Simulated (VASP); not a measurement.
# BN (P6_3mc) in VASP: single point with PBE

Aim: the single point of BN with PBE.

Everything below comes from runs of VASP 6.6.1. Logs are shortened: lines on timing, memory, paths and dates and some standing lists are left out, and cuts for length are marked.

## 1. The cell of the first run

It takes space group P6_3mc (No. 186, hexagonal). Conventional cell: a = 2.554 Å, b = 2.554 Å, c = 4.227 Å, α = 90.00°, β = 90.00°, γ = 120.00°. B (site symmetry 3m) has 4 N at 1.57 to 1.58 Å within 2.1 Å. Within 2.1 Å of N (site symmetry 3m) lie 4 B at 1.57 to 1.58 Å.

## 2. Single point, PBE

Contents of INCAR:

```
SYSTEM = BN
PREC = Accurate
ENCUT = 600
EDIFF = 1E-6
ISMEAR = 0
SIGMA = 0.1
LREAL = .FALSE.
LASPH = .TRUE.
NELM = 120
ALGO = Normal
ISIF = 2
LWAVE = .FALSE.
LCHARG = .TRUE.
GGA = PE
LELF = .TRUE.
LVHAR = .TRUE.
NBANDS = 16
GGA_COMPAT = .FALSE.
```

Contents of KPOINTS:

```
Automatic mesh
0
G
  12 12 4
  0 0 0
```

Contents of POSCAR:

```
BN
1.0
    2.5539396017      0.0000000000      0.0000000000
   -1.2769698009      2.2117765748      0.0000000000
    0.0000000000      0.0000000000      4.2268550000
B N
2 2
Direct
    0.6666666700      0.3333333300      0.9997240000
    0.3333333300      0.6666666700      0.4997240000
    0.6666666700      0.3333333300      0.6252760000
    0.3333333300      0.6666666700      0.1252760000
```

Potentials or basis: VASP PAW PBE potentials, release 64 (B, N).

Command:

```
> cat potpaw_PBE.64/B/POTCAR potpaw_PBE.64/N/POTCAR > POTCAR
> mpirun -np 1 vasp_std > vasp.out
```

OUTCAR:

```text
SYSTEM = BN
   PREC = Accurate
   ENCUT = 600
   EDIFF = 1E-6
   ISMEAR = 0
   LREAL = .FALSE.
   LASPH = .TRUE.
   NELM = 120
   ISIF = 2
   GGA = PE

 ion  position               nearest neighbor table
   1  0.667  0.333  1.000-   4 1.57   4 1.57   4 1.57   3 1.58
   2  0.333  0.667  0.500-   3 1.57   3 1.57   3 1.57   4 1.58
   3  0.667  0.333  0.625-   2 1.57   2 1.57   2 1.57   1 1.58
   4  0.333  0.667  0.125-   1 1.57   1 1.57   1 1.57   2 1.58

  LATTYP: Found a hexagonal cell.
 ALAT       =     2.5539396017
 C/A-ratio  =     1.6550332659

  Lattice vectors:

 A1 = (   2.5539396017,   0.0000000000,   0.0000000000)
 A2 = (  -1.2769698009,   2.2117765748,   0.0000000000)
 A3 = (   0.0000000000,   0.0000000000,   4.2268550000)

Analysis of symmetry for initial positions (statically):
=====================================================================
 Subroutine PRICEL returns:
 Original cell was already a primitive cell.

 Routine SETGRP: Setting up the symmetry group for a
 hexagonal supercell.

 Subroutine GETGRP returns: Found 12 space group operations
 (whereof  6 operations were pure point group operations)
 out of a pool of 24 trial point group operations.

The static configuration has the point symmetry C_3v.
 The point group associated with its full space group is C_6v.

Analysis of symmetry for dynamics (positions and initial velocities):
=====================================================================
 Subroutine PRICEL returns:
 Original cell was already a primitive cell.

 Routine SETGRP: Setting up the symmetry group for a
 hexagonal supercell.

 Subroutine GETGRP returns: Found 12 space group operations
 (whereof  6 operations were pure point group operations)
 out of a pool of 24 trial point group operations.

The dynamic configuration has the point symmetry C_3v.
 The point group associated with its full space group is C_6v.

 Subroutine INISYM returns: Found 12 space group operations
 (whereof  6 operations are pure point group operations),
 and found     1 'primitive' translations

----------------------------------------------------------------------------------------

                                     Primitive cell

  volume of cell :      23.8764

  direct lattice vectors                    reciprocal lattice vectors
     2.553939602  0.000000000  0.000000000     0.391551938  0.226062617  0.000000000
    -1.276969801  2.211776575  0.000000000     0.000000000  0.452125233  0.000000000
     0.000000000  0.000000000  4.226855000     0.000000000  0.000000000  0.236582518

  length of vectors
     2.553939602  2.553939602  4.226855000     0.452125233  0.452125233  0.236582518

  position of ions in fractional coordinates (direct lattice)
     0.666666670  0.333333330  0.999724000
     0.333333330  0.666666670  0.499724000
     0.666666670  0.333333330  0.625276000
     0.333333330  0.666666670  0.125276000

  ion indices of the primitive-cell ions
   primitive index   ion index
                 1           1
                 2           2
                 3           3
                 4           4

----------------------------------------------------------------------------------------

 KPOINTS: Automatic mesh

Automatic generation of k-mesh.
 Grid dimensions read from file:
 generate k-points for:   12   12    4

 Generating k-lattice:

  Cartesian coordinates                     Fractional coordinates (reciprocal lattice)
     0.032629328  0.018838551  0.000000000     0.083333333  0.000000000  0.000000000
     0.000000000  0.037677103  0.000000000     0.000000000  0.083333333  0.000000000
     0.000000000  0.000000000  0.059145630     0.000000000  0.000000000  0.250000000

  Length of vectors
     0.037677103  0.037677103  0.059145630

  Shift w.r.t. Gamma in fractional coordinates (k-lattice)
     0.000000000  0.000000000  0.000000000

 Subroutine IBZKPT returns following result:
 ===========================================

 Found     57 irreducible k-points:

 Following reciprocal coordinates:
            Coordinates               Weight
  0.000000  0.000000  0.000000      1.000000
  0.083333  0.000000  0.000000      6.000000
  0.166667  0.000000  0.000000      6.000000
  0.250000  0.000000  0.000000      6.000000
  0.333333  0.000000  0.000000      6.000000
  0.416667  0.000000  0.000000      6.000000
[... 16 lines left out ...]
  0.250000  0.000000  0.250000     12.000000
  0.333333  0.000000  0.250000     12.000000
 [... further k-points ...]
   k-points           NKPTS =     57   k-points in BZ     NKDIM =     57   number of bands    NBANDS=     16
   number of dos      NEDOS =    301   number of ions     NIONS =      4
   total plane-waves  NPLWV =  14400
   dimension x,y,z NGX =    20 NGY =   20 NGZ =   36
   dimension x,y,z NGXF=    40 NGYF=   40 NGZF=   72
   ions per type =               2   2
   NGX,Y,Z   is equivalent  to a cutoff of  13.02, 13.02, 14.16 a.u.
   NGXF,Y,Z  is equivalent  to a cutoff of  26.04, 26.04, 28.32 a.u.
 SYSTEM =  BN
   PREC   = accura    normal or accurate (medium, high low for compatibility)
   ISTART =      0    job   : 0-new  1-cont  2-samecut
   ICHARG =      2    charge: 1-file 2-atom 10-const
   ISPIN  =      1    spin polarized calculation?
   LNONCOLLINEAR =      F non collinear calculations
   LSORBIT =      F    spin-orbit coupling
   LASPH  =      T    aspherical Exc in radial PAW
   ENCUT  =  600.0 eV  44.10 Ry    6.64 a.u.   5.10  5.10  8.44*2*pi/ulx,y,z
   NELM   =    120;   NELMIN=  2; NELMDL= -5     # of ELM steps
   EDIFF  = 0.1E-05   stopping-criterion for ELM
   LREAL  =      F    real-space projection
[... 7 lines left out ...]
   TEBEG  =    0.0;   TEEND  =   0.0 temperature during run
   PSTRESS=    0.0 pullay stress
   NELECT =      16.0000    total number of electrons
   NUPDOWN=      -1.0000    fix difference up-down
   EMIN   =  10.00;   EMAX   =-10.00  energy-range for DOS
   EFERMI =   0.00;   METHOD = LEGACY
   ISMEAR =     0;   SIGMA  =   0.10  broadening in eV -4-tet -1-fermi 0-gaus
   EFERMI_NEDOS =   21; number of points for ismear=-14 and -15
   IALGO  =     38    algorithm
   IMIX   =      4    mixing-type and parameters
     AMIX     =   0.40;   BMIX     =  1.00
     AMIX_MAG =   1.60;   BMIX_MAG =  1.00
  volume/ion in A,a.u.               =       5.97        40.28
  Fermi-wavevector in a.u.,A,eV,Ry     =   1.432600  2.707222 27.923836  2.052344
  Thomas-Fermi vector in A             =   2.552210
   LORBIT       =      0    0 simple, 1 ext, 2 COOP (PROOUT), +10 PAW based schemes
   GGA     = PE    functional components
   LHFCALC =     F    Hartree Fock is set to
   AEXX    =    0.0000 exact exchange contribution
   IVDW    =     0    specifies the selected vdW correction
   LEPSILON=     F    determine dielectric tensor
   LRPA    =     F    only Hartree local field effects (RPA)
 non-spin polarized calculation
 Gauss-broadening in eV      SIGMA  =   0.10
  energy-cutoff  :      600.00
  volume of cell :       23.88
 maximum number of plane-waves:       809
   NGX = 11   NGY = 11   NGZ = 17

 number of electron      16.0000003 magnetization

 Free energy of the ion-electron system (eV)
  ---------------------------------------------------
  ext. energy  EPLUGINS =         0.00000000
  ---------------------------------------------------
  free energy    TOTEN  =       -34.83989430 eV

  energy without entropy =      -34.83989430  energy(sigma->0) =      -34.83989430

 E-fermi :   7.9240     XC(G=0): -12.7612

 val. band max:        7.4316701448   @ k =   0.0000   0.0000   0.0000
 cond. band min:      12.6281821674   @ k =   0.3333   0.3333   0.0000
 fundamental gap:      5.1965120226
 Fermi energy:         7.9239666890

 k-point     1 :       0.0000    0.0000    0.0000
  band No.  band energies     occupation
      1     -12.8574      2.00000
      2      -8.7579      2.00000
      3      -3.3946      2.00000
      4       5.3327      2.00000
      5       5.3327      2.00000
      6       7.1565      2.00000
[... 8 lines left out ...]
     15      19.2540      0.00000
     16      23.5080      0.00000

 k-point     2 :       0.0833    0.0000    0.0000
  band No.  band energies     occupation
      1     -12.7074      2.00000
      2      -8.6430      2.00000
      3      -3.2458      2.00000
      4       4.6443      2.00000
      5       5.0532      2.00000
      6       6.8580      2.00000
[... 8 lines left out ...]
     15      19.6893      0.00000
     16      23.2851      0.00000

 k-point     3 :       0.1667    0.0000    0.0000
  band No.  band energies     occupation
      1     -12.2624      2.00000
      2      -8.3144      2.00000
      3      -2.8053      2.00000
      4       2.9907      2.00000
      5       4.3966      2.00000
      6       5.4501      2.00000
[... 8 lines left out ...]
     15      20.8218      0.00000
     16      22.6479      0.00000

 k-point     4 :       0.2500    0.0000    0.0000
  band No.  band energies     occupation
      1     -11.5396      2.00000
      2      -7.8344      2.00000
      3      -2.0940      2.00000
      4       1.0336      2.00000
      5       3.6610      2.00000
      6       3.6920      2.00000
[... 8 lines left out ...]
     15      22.2858      0.00000
     16      22.7230      0.00000
[... 324 lines left out ...]
 k-point    22 :       0.1667    0.0000    0.2500
  band No.  band energies     occupation
      1     -11.9005      2.00000
      2      -9.3275      2.00000
      3      -1.2111      2.00000
      4       3.3083      2.00000
      5       4.4945      2.00000
      6       4.6853      2.00000
[... 8 lines left out ...]
     15      20.2246      0.00000
     16      22.4232      0.00000

 k-point    23 :       0.2500    0.0000    0.2500
  band No.  band energies     occupation
      1     -11.1894      2.00000
      2      -8.7465      2.00000
      3      -0.8174      2.00000
      4       1.5325      2.00000
      5       2.8396      2.00000
      6       3.9663      2.00000
[... 8 lines left out ...]
     15      21.5720      0.00000
     16      22.7234      0.00000

 k-point    24 :       0.3333    0.0000    0.2500
  band No.  band energies     occupation
      1     -10.2542      2.00000
      2      -8.0818      2.00000
      3      -1.2359      2.00000
      4       0.6535      2.00000
      5       1.2597      2.00000
      6       3.3574      2.00000
[... 8 lines left out ...]
     15      22.8768      0.00000
     16      23.6509      0.00000

 [... further k-points ...]

------------------------ aborting loop because EDIFF is reached ----------------------------------------

  FORCE on cell =-STRESS in cart. coord.  units (eV):
  Direction    XX          YY          ZZ          XY          YZ          ZX
  --------------------------------------------------------------------------------------
  -------------------------------------------------------------------------------------
  Total        0.0264698      0.0264698     -0.0884709     -0.0000000      0.0000000      0.0000000
  in kB        1.7762009      1.7762009     -5.9366544     -0.0000000      0.0000000      0.0000000
  external PRESSURE =      -0.7947509 kB  Pullay stress =       0.0000000 kB

 VOLUME and BASIS-vectors are now :
 -----------------------------------------------------------------------------
  energy-cutoff  :      600.00
  volume of cell :       23.88
      direct lattice vectors                 reciprocal lattice vectors
     2.553939602  0.000000000  0.000000000     0.391551938  0.226062617  0.000000000
    -1.276969801  2.211776575  0.000000000     0.000000000  0.452125233  0.000000000
     0.000000000  0.000000000  4.226855000     0.000000000  0.000000000  0.236582518

 POSITION                                       TOTAL-FORCE (eV/Angst)
 -----------------------------------------------------------------------------------
      1.27697      0.73726      4.22569        -0.000000      0.000000      0.014688
     -0.00000      1.47452      2.11226         0.000000     -0.000000      0.014688
      1.27697      0.73726      2.64295         0.000000     -0.000000     -0.014688
     -0.00000      1.47452      0.52952        -0.000000      0.000000     -0.014688
 -----------------------------------------------------------------------------------
    total drift:                                0.000001     -0.000000      0.000224

  FREE ENERGIE OF THE ION-ELECTRON SYSTEM (eV)
  ---------------------------------------------------
  free  energy   TOTEN  =       -34.8398943031 eV

  energy  without entropy=      -34.8398943031  energy(sigma->0) =      -34.83989430
```

It took 27 s on 1 thread of AMD EPYC (Zen 3), shared host; peak memory 0.12 GiB.

Results:

```yaml
Free_energy: -34.8399 eV
Pressure: -0.1 GPa
Largest_force: 0.015 eV/Å
Band_gap_on_the_k_mesh: 5.20 eV (least direct gap 8.23 eV)
```

Forces in eV/Å, atoms in the order of the input:
```
B    0.000  0.000  0.015
B    0.000  0.000  0.015
N    0.000  0.000 -0.015
N    0.000  0.000 -0.015
```

Stress tensor (GPa, compression positive):
```
 0.18  0.00  0.00
 0.00  0.18  0.00
 0.00  0.00 -0.59
```
